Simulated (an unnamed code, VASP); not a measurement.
**Two plane-wave programs on Cl**

Contents of POSCAR:

```
Cl
1.0
    0.0000000000      2.1766613572      2.1766613572
    2.1766613572      0.0000000000      2.1766613572
    2.1766613572      2.1766613572      0.0000000000
Cl
1
Direct
    0.0000000000      0.0000000000      0.0000000000
```

Contents of INCAR.step1:

```
SYSTEM = Cl
  ALGO = Normal
  EDIFF = 1E-4
  ENCUT = 600
  GGA = PE
  ISMEAR = 0
  LASPH = .TRUE.
  LCHARG = .FALSE.
  LREAL = .FALSE.
  LWAVE = .TRUE.
  NELM = 60
  PREC = Accurate
  SIGMA = 0.1
```

Contents of INCAR.step2:

```
SYSTEM = Cl
  ALGO = Normal
  EDIFF = 1E-6
  EDIFFG = -0.01
  ENCUT = 600
  IBRION = 2
  ISIF = 3
  ISMEAR = 0
  ISTART = 1
  LASPH = .TRUE.
  LCHARG = .FALSE.
  LMIXTAU = .TRUE.
  LREAL = .FALSE.
  LWAVE = .FALSE.
  METAGGA = R2SCAN
  NELM = 60
  NSW = 100
  PREC = Accurate
  SIGMA = 0.1
```

Contents of KPOINTS:

```
k-points
0
G
  22 22 22
  0 0 0
```

Input for the unnamed code:

```yaml
crystal:
  lattice:
    - [0.0, 2.1766613572, 2.1766613572]
    - [2.1766613572, 0.0, 2.1766613572]
    - [2.1766613572, 2.1766613572, 0.0]
  atoms:
    - { symbol: Cl, position: [0.0, 0.0, 0.0] }
basis:
  ecutwfc: 500
kpoints:
  mp_grid: { grid: [22, 22, 22] }
hamiltonian:
  xc: r2scan
scf:
  occupations: { method: gaussian, width: 0.1 }
output:
  forces: true
  stress: true
  eigenvalues: true
relax:
  adjacent_minimum: "off"
  f_tol: 0.01
  max_steps: 80
  cell: { stress_tol: 0.05 }
```

Alike in both runs: task relaxation of cell and atoms; functional r2SCAN; k mesh 22 × 22 × 22; occupations gaussian, width 0.1 eV; no spin polarisation.

```csv
,VASP,unnamed code
version,VASP 6.6.1,unnamed code
potentials or method,"VASP PAW PBE potentials, release 64 (Cl)","scalar-relativistic, plane waves, PAW"
plane-wave cutoff (eV),600,500
valence electrons in the cell,7,7
```

|  | VASP | unnamed code | unnamed code less VASP |
| --- | --- | --- | --- |
| gap on the k mesh at the Fermi level, each at its own relaxed structure (eV) | none | none | - |
| relaxed volume (Å³/atom) | 20.63 | 20.66 | +0.033 |
| relaxed length of the cell vector where the two differ most in proportion (Å) | 3.078 | 3.080 | +0.0016 |

VASP's potentials were made for PBE, not for r2SCAN. A gap of «none» marks a metal or a gap that the smearing closes.

Noted on VASP's run: the relaxation stopped at its first step, so nothing moved.
